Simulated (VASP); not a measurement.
Write the native input for VASP 6.6.1 that does the following.

| Quantity | Value |
| --- | --- |
| Task | single point |
| Functional | PBEsol |
| Potentials or basis | VASP PAW PBE potentials, release 64 (Sr_sv, Ti_sv, O) |
| Cutoff | 600 eV |
| k mesh | 8 × 8 × 8 |
| Occupations | gaussian, width 0.02 eV |
| Spin | no spin polarisation |
| Dipole correction | no |
| Further INCAR settings | ALGO = Normal; EDIFF = 1e-06; NBANDS = 28 |

The structure of SrTiO3 lies in POSCAR:

```
SrTiO3
1.0
    3.8914158706      0.0000000000      0.0000000000
    0.0000000000      3.8914158706      0.0000000000
    0.0000000000      0.0000000000      3.8914158706
Sr Ti O
1 1 3
Direct
    0.0000000000      0.0000000000      0.0000000000
    0.5000000000      0.5000000000      0.5000000000
    0.5000000000      0.5000000000      0.0000000000
    0.0000000000      0.5000000000      0.5000000000
    0.5000000000      0.0000000000      0.5000000000
```

One way to write it, as run:

INCAR

```
ALGO = Normal
EDIFF = 1E-6
ENCUT = 600
GGA = PS
GGA_COMPAT = False
ISIF = 2
ISMEAR = 0
LASPH = True
LCHARG = False
LREAL = False
LWAVE = False
NBANDS = 28
NELM = 120
PREC = Accurate
SIGMA = 0.02
```

KPOINTS

```
k-points
0
Gamma
  8 8 8
```

Potentials or basis: VASP PAW PBE potentials, release 64 (Sr_sv, Ti_sv, O).

Run with:

```bash
$ cat potpaw_PBE.64/Sr_sv/POTCAR potpaw_PBE.64/Ti_sv/POTCAR potpaw_PBE.64/O/POTCAR > POTCAR
$ mpirun -np 1 vasp_std > vasp.out
```

Results of the run:

- Pressure: 0.5 GPa
- Band gap on the k mesh: 1.82 eV (least direct gap 2.17 eV)

Caveat: the PAW data sets were made with another functional, which shifts forces and pressure a little.

It took 67 s on 1 thread of Intel Xeon 8481C, on a shared host, peak memory 0.22 GiB.
